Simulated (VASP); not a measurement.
# BN (P6_3mc) in VASP: further runs

The runs below take BN through single point, with LDA.

Everything below comes from runs of VASP 6.6.1. Logs are shortened: lines on timing, memory, paths and dates and some standing lists are left out, and cuts for length are marked.

## 1. The cell of the first run

The structure is hexagonal, space group P6_3mc (No. 186). The conventional cell has a = 2.523 Å, b = 2.523 Å, c = 4.175 Å, α = 90.00°, β = 90.00°, γ = 120.00°. Within 2.0 Å of B (site symmetry 3m) lie 4 N at 1.52 to 1.64 Å. Within 2.0 Å of N (site symmetry 3m) lie 4 B at 1.52 to 1.64 Å.

## 2. Single point, LDA

The input, INCAR:

```
  PREC = Accurate
  ENCUT = 600
  EDIFF = 1E-6
  ISMEAR = 0
  SIGMA = 0.05
  LREAL = F
  LASPH = T
  NELM = 120
  ALGO = Normal
  ISIF = 2
  LWAVE = F
  LCHARG = F
  GGA = CA
  NBANDS = 16
  GGA_COMPAT = F
```

The input, KPOINTS:

```
Automatic mesh
0
Gamma
  12 12 6
```

The input, POSCAR:

```
BN
1.0
    2.5233274279      0.0000000000      0.0000000000
   -1.2616637140      2.1852656546      0.0000000000
    0.0000000000      0.0000000000      4.1752150364
B N
2 2
Direct
    0.6666666667      0.3333333333      1.0176718777
    0.3333333333      0.6666666667      0.5176718777
    0.6666666667      0.3333333333      0.6252912690
    0.3333333333      0.6666666667      0.1252912690
```

Potentials or basis: VASP PAW LDA potentials, release 64 (B, N).

The run is started by

```
cat potpaw_LDA.64/B/POTCAR potpaw_LDA.64/N/POTCAR > POTCAR
mpirun -np 1 vasp_std > vasp.out
```

OUTCAR:

```text
PREC = Accurate
   ENCUT = 600
   EDIFF = 1E-6
   ISMEAR = 0
   LREAL = F
   LASPH = T
   NELM = 120
   ISIF = 2
   GGA = CA

 ion  position               nearest neighbor table
   1  0.667  0.333  0.018-   4 1.52   4 1.52   4 1.52   3 1.64
   2  0.333  0.667  0.518-   3 1.52   3 1.52   3 1.52   4 1.64
   3  0.667  0.333  0.625-   2 1.52   2 1.52   2 1.52   1 1.64
   4  0.333  0.667  0.125-   1 1.52   1 1.52   1 1.52   2 1.64

  LATTYP: Found a hexagonal cell.
 ALAT       =     2.5233274279
 C/A-ratio  =     1.6546465553

  Lattice vectors:

 A1 = (   2.5233274279,   0.0000000000,   0.0000000000)
 A2 = (  -1.2616637140,   2.1852656546,   0.0000000000)
 A3 = (   0.0000000000,   0.0000000000,   4.1752150364)

Analysis of symmetry for initial positions (statically):
=====================================================================
 Subroutine PRICEL returns:
 Original cell was already a primitive cell.

 Routine SETGRP: Setting up the symmetry group for a
 hexagonal supercell.

 Subroutine GETGRP returns: Found 12 space group operations
 (whereof  6 operations were pure point group operations)
 out of a pool of 24 trial point group operations.

The static configuration has the point symmetry C_3v.
 The point group associated with its full space group is C_6v.

Analysis of symmetry for dynamics (positions and initial velocities):
=====================================================================
 Subroutine PRICEL returns:
 Original cell was already a primitive cell.

 Routine SETGRP: Setting up the symmetry group for a
 hexagonal supercell.

 Subroutine GETGRP returns: Found 12 space group operations
 (whereof  6 operations were pure point group operations)
 out of a pool of 24 trial point group operations.

The dynamic configuration has the point symmetry C_3v.
 The point group associated with its full space group is C_6v.

 Subroutine INISYM returns: Found 12 space group operations
 (whereof  6 operations are pure point group operations),
 and found     1 'primitive' translations

----------------------------------------------------------------------------------------

                                     Primitive cell

  volume of cell :      23.0227

  direct lattice vectors                    reciprocal lattice vectors
     2.523327428  0.000000000  0.000000000     0.396302116  0.228805134  0.000000000
    -1.261663714  2.185265655  0.000000000     0.000000000  0.457610267  0.000000000
     0.000000000  0.000000000  4.175215036     0.000000000  0.000000000  0.239508622

  length of vectors
     2.523327428  2.523327428  4.175215036     0.457610267  0.457610267  0.239508622

  position of ions in fractional coordinates (direct lattice)
     0.666666667  0.333333333  0.017671878
     0.333333333  0.666666667  0.517671878
     0.666666667  0.333333333  0.625291269
     0.333333333  0.666666667  0.125291269

  ion indices of the primitive-cell ions
   primitive index   ion index
                 1           1
                 2           2
                 3           3
                 4           4

----------------------------------------------------------------------------------------

 KPOINTS: Automatic mesh

Automatic generation of k-mesh.
 Grid dimensions read from file:
 generate k-points for:   12   12    6

 Generating k-lattice:

  Cartesian coordinates                     Fractional coordinates (reciprocal lattice)
     0.033025176  0.019067094  0.000000000     0.083333333  0.000000000  0.000000000
     0.000000000  0.038134189  0.000000000     0.000000000  0.083333333  0.000000000
     0.000000000  0.000000000  0.039918104     0.000000000  0.000000000  0.166666667

  Length of vectors
     0.038134189  0.038134189  0.039918104

  Shift w.r.t. Gamma in fractional coordinates (k-lattice)
     0.000000000  0.000000000  0.000000000

 Subroutine IBZKPT returns following result:
 ===========================================

 Found     76 irreducible k-points:

 Following reciprocal coordinates:
            Coordinates               Weight
  0.000000  0.000000  0.000000      1.000000
  0.083333  0.000000  0.000000      6.000000
  0.166667  0.000000  0.000000      6.000000
  0.250000  0.000000  0.000000      6.000000
  0.333333  0.000000  0.000000      6.000000
  0.416667  0.000000  0.000000      6.000000
[... 16 lines left out ...]
  0.250000  0.000000  0.166667     12.000000
  0.333333  0.000000  0.166667     12.000000
 [... further k-points ...]
   k-points           NKPTS =     76   k-points in BZ     NKDIM =     76   number of bands    NBANDS=     16
   number of dos      NEDOS =    301   number of ions     NIONS =      4
   total plane-waves  NPLWV =  14400
   dimension x,y,z NGX =    20 NGY =   20 NGZ =   36
   dimension x,y,z NGXF=    40 NGYF=   40 NGZF=   72
   ions per type =               2   2
   NGX,Y,Z   is equivalent  to a cutoff of  13.18, 13.18, 14.33 a.u.
   NGXF,Y,Z  is equivalent  to a cutoff of  26.35, 26.35, 28.67 a.u.
 SYSTEM =  unknown system
   PREC   = accura    normal or accurate (medium, high low for compatibility)
   ISTART =      0    job   : 0-new  1-cont  2-samecut
   ICHARG =      2    charge: 1-file 2-atom 10-const
   ISPIN  =      1    spin polarized calculation?
   LNONCOLLINEAR =      F non collinear calculations
   LSORBIT =      F    spin-orbit coupling
   LASPH  =      T    aspherical Exc in radial PAW
   ENCUT  =  600.0 eV  44.10 Ry    6.64 a.u.   5.04  5.04  8.34*2*pi/ulx,y,z
   NELM   =    120;   NELMIN=  2; NELMDL= -5     # of ELM steps
   EDIFF  = 0.1E-05   stopping-criterion for ELM
   LREAL  =      F    real-space projection
   EDIFFG = 0.1E-04   stopping-criterion for IOM
   NSW    =      0    number of steps for IOM
   IBRION =     -1    ionic relax: 0-MD 1-quasi-New 2-CG
   NFREE  =      0    steps in history (QN), initial steepest desc. (CG)
   ISIF   =      2    stress and relaxation
   ISYM   =      2    0-nonsym 1-usesym 2-fastsym
   POTIM  = 0.5000    time-step for ionic-motion
   TEBEG  =    0.0;   TEEND  =   0.0 temperature during run
   PSTRESS=    0.0 pullay stress
   NELECT =      16.0000    total number of electrons
   NUPDOWN=      -1.0000    fix difference up-down
   EMIN   =  10.00;   EMAX   =-10.00  energy-range for DOS
   EFERMI =   0.00;   METHOD = LEGACY
   ISMEAR =     0;   SIGMA  =   0.05  broadening in eV -4-tet -1-fermi 0-gaus
   EFERMI_NEDOS =   21; number of points for ismear=-14 and -15
   IALGO  =     38    algorithm
   IMIX   =      4    mixing-type and parameters
     AMIX     =   0.40;   BMIX     =  1.00
     AMIX_MAG =   1.60;   BMIX_MAG =  1.00
  volume/ion in A,a.u.               =       5.76        38.84
  Fermi-wavevector in a.u.,A,eV,Ry     =   1.450093  2.740279 28.609928  2.102770
  Thomas-Fermi vector in A             =   2.567745
   LORBIT       =      0    0 simple, 1 ext, 2 COOP (PROOUT), +10 PAW based schemes
   GGA     = CA    functional components
   LHFCALC =     F    Hartree Fock is set to
   AEXX    =    0.0000 exact exchange contribution
   IVDW    =     0    specifies the selected vdW correction
   LEPSILON=     F    determine dielectric tensor
   LRPA    =     F    only Hartree local field effects (RPA)
 non-spin polarized calculation
 Gauss-broadening in eV      SIGMA  =   0.05
  energy-cutoff  :      600.00
  volume of cell :       23.02
 maximum number of plane-waves:       780
   NGX = 11   NGY = 11   NGZ = 17

 number of electron      16.0000002 magnetization

 Free energy of the ion-electron system (eV)
  ---------------------------------------------------
  ext. energy  EPLUGINS =         0.00000000
  ---------------------------------------------------
  free energy    TOTEN  =       -38.63664724 eV

  energy without entropy =      -38.63664724  energy(sigma->0) =      -38.63664724

 E-fermi :   8.5356     XC(G=0): -13.2163

 val. band max:        8.3112302726   @ k =   0.0000   0.0000   0.0000
 cond. band min:      13.5795923426   @ k =   0.3333   0.3333   0.0000
 fundamental gap:      5.2683620701
 Fermi energy:         8.5355562507

 k-point     1 :       0.0000    0.0000    0.0000
  band No.  band energies     occupation
      1     -12.6840      2.00000
      2      -8.3170      2.00000
      3      -3.1614      2.00000
      4       5.5015      2.00000
      5       5.5015      2.00000
      6       7.4967      2.00000
[... 8 lines left out ...]
     15      19.6689      0.00000
     16      23.8962      0.00000

 k-point     2 :       0.0833    0.0000    0.0000
  band No.  band energies     occupation
      1     -12.5301      2.00000
      2      -8.2000      2.00000
      3      -3.0032      2.00000
      4       4.8196      2.00000
      5       5.2067      2.00000
      6       6.9409      2.00000
[... 8 lines left out ...]
     15      20.1447      0.00000
     16      23.6685      0.00000

 k-point     3 :       0.1667    0.0000    0.0000
  band No.  band energies     occupation
      1     -12.0731      2.00000
      2      -7.8648      2.00000
      3      -2.5345      2.00000
      4       3.1644      2.00000
      5       4.5153      2.00000
      6       5.5577      2.00000
[... 8 lines left out ...]
     15      21.3929      0.00000
     16      22.9660      0.00000

 k-point     4 :       0.2500    0.0000    0.0000
  band No.  band energies     occupation
      1     -11.3283      2.00000
      2      -7.3724      2.00000
      3      -1.7780      2.00000
      4       1.1871      2.00000
      5       3.7429      2.00000
      6       3.8100      2.00000
[... 8 lines left out ...]
     15      23.0319      0.00000
     16      23.1534      0.00000

 k-point     5 :       0.3333    0.0000    0.0000
  band No.  band energies     occupation
      1     -10.3337      2.00000
      2      -6.8956      2.00000
      3      -0.8809      2.00000
      4      -0.4938      2.00000
      5       2.0415      2.00000
      6       3.0940      2.00000
[... 8 lines left out ...]
     15      23.7008      0.00000
     16      24.6556      0.00000

 k-point     6 :       0.4167    0.0000    0.0000
  band No.  band energies     occupation
      1      -9.1940      2.00000
      2      -6.8293      2.00000
      3      -1.6535      2.00000
      4       0.1755      2.00000
      5       0.7014      2.00000
      6       2.6732      2.00000
[... 8 lines left out ...]
     15      24.0977      0.00000
     16      25.8600      0.00000
[... 267 lines left out ...]
 k-point    21 :       0.0833    0.0000    0.1667
  band No.  band energies     occupation
      1     -12.3594      2.00000
      2      -8.8072      2.00000
      3      -2.0908      2.00000
      4       4.9400      2.00000
      5       5.3245      2.00000
      6       6.6648      2.00000
[... 8 lines left out ...]
     15      20.0432      0.00000
     16      23.3742      0.00000

 k-point    22 :       0.1667    0.0000    0.1667
  band No.  band energies     occupation
      1     -11.9047      2.00000
      2      -8.4397      2.00000
      3      -1.6776      2.00000
      4       3.3080      2.00000
      5       4.6419      2.00000
      6       5.2391      2.00000
[... 8 lines left out ...]
     15      21.3021      0.00000
     16      23.0086      0.00000

 k-point    23 :       0.2500    0.0000    0.1667
  band No.  band energies     occupation
      1     -11.1650      2.00000
      2      -7.8827      2.00000
      3      -1.0807      2.00000
      4       1.4148      2.00000
      5       3.4403      2.00000
      6       3.8765      2.00000
[... 8 lines left out ...]
     15      22.7302      0.00000
     16      23.3269      0.00000

 k-point    24 :       0.3333    0.0000    0.1667
  band No.  band energies     occupation
      1     -10.1802      2.00000
      2      -7.2806      2.00000
      3      -1.0879      2.00000
      4       0.4644      2.00000
      5       1.6427      2.00000
      6       3.2322      2.00000
[... 8 lines left out ...]
     15      24.2123      0.00000
     16      24.3185      0.00000

 [... further k-points ...]

------------------------ aborting loop because EDIFF is reached ----------------------------------------

  FORCE on cell =-STRESS in cart. coord.  units (eV):
  Direction    XX          YY          ZZ          XY          YZ          ZX
  --------------------------------------------------------------------------------------
  -------------------------------------------------------------------------------------
  Total        0.4453029      0.4453029      0.4152850     -0.0000000     -0.0000000      0.0000000
  in kB       30.9891303     30.9891303     28.9001522     -0.0000000     -0.0000000      0.0000000
  external PRESSURE =      30.2928042 kB  Pullay stress =       0.0000000 kB

 VOLUME and BASIS-vectors are now :
 -----------------------------------------------------------------------------
  energy-cutoff  :      600.00
  volume of cell :       23.02
      direct lattice vectors                 reciprocal lattice vectors
     2.523327428  0.000000000  0.000000000     0.396302116  0.228805134  0.000000000
    -1.261663714  2.185265655  0.000000000     0.000000000  0.457610267  0.000000000
     0.000000000  0.000000000  4.175215036     0.000000000  0.000000000  0.239508622

 POSITION                                       TOTAL-FORCE (eV/Angst)
 -----------------------------------------------------------------------------------
      1.26166      0.72842      0.07378        -0.000000     -0.000000     -1.542807
     -0.00000      1.45684      2.16139         0.000000     -0.000000     -1.542807
      1.26166      0.72842      2.61073        -0.000000      0.000000      1.542807
     -0.00000      1.45684      0.52312        -0.000000     -0.000000      1.542807
 -----------------------------------------------------------------------------------
    total drift:                                0.000000      0.000000      0.000938

  FREE ENERGIE OF THE ION-ELECTRON SYSTEM (eV)
  ---------------------------------------------------
  free  energy   TOTEN  =       -38.6366472420 eV

  energy  without entropy=      -38.6366472420  energy(sigma->0) =      -38.63664724
```

Wall time 22 s (1 thread of Intel Xeon (Emerald Rapids), shared host); peak memory 0.14 GiB.

Results:

* Free energy: -38.6366 eV
* Pressure: 3.0 GPa
* Largest force: 1.543 eV/Å
* Band gap on the k mesh: 5.27 eV (least direct gap 7.57 eV)

Forces in eV/Å, atoms in the order of the input:
```
B    0.000  0.000 -1.543
B    0.000  0.000 -1.543
N    0.000  0.000  1.543
N    0.000  0.000  1.543
```

Stress tensor (GPa, compression positive):
```
3.10 0.00 0.00
0.00 3.10 0.00
0.00 0.00 2.89
```

Levels at points of the mesh, in eV from the valence-band top:
| k point | band 5 | band 6 | band 7 | band 8 | band 9 | band 10 | band 11 | band 12 |
| --- | --- | --- | --- | --- | --- | --- | --- | --- |
| (0.00, 0.00, 0.00) | -2.81 | -0.81 | -0.81 | 0.00 | 7.57 | 8.09 | 8.09 | 9.48 |
| (0.50, 0.00, 0.00) | -7.21 | -5.78 | -4.48 | -3.10 | 6.23 | 7.63 | 11.29 | 11.43 |
| (0.00, 0.00, 0.50) | -1.91 | -1.91 | -1.91 | -1.91 | 9.15 | 9.15 | 9.50 | 9.50 |
| (0.50, 0.00, 0.50) | -4.62 | -4.62 | -3.66 | -3.66 | 5.99 | 5.99 | 9.32 | 9.32 |

Caveat: the cell stands under pressure; forces of over 1 eV/Å act on the atoms, so gaps and moduli don't describe the material at rest. A k mesh can miss the band edges.

(Continued in part 2 of 2.)
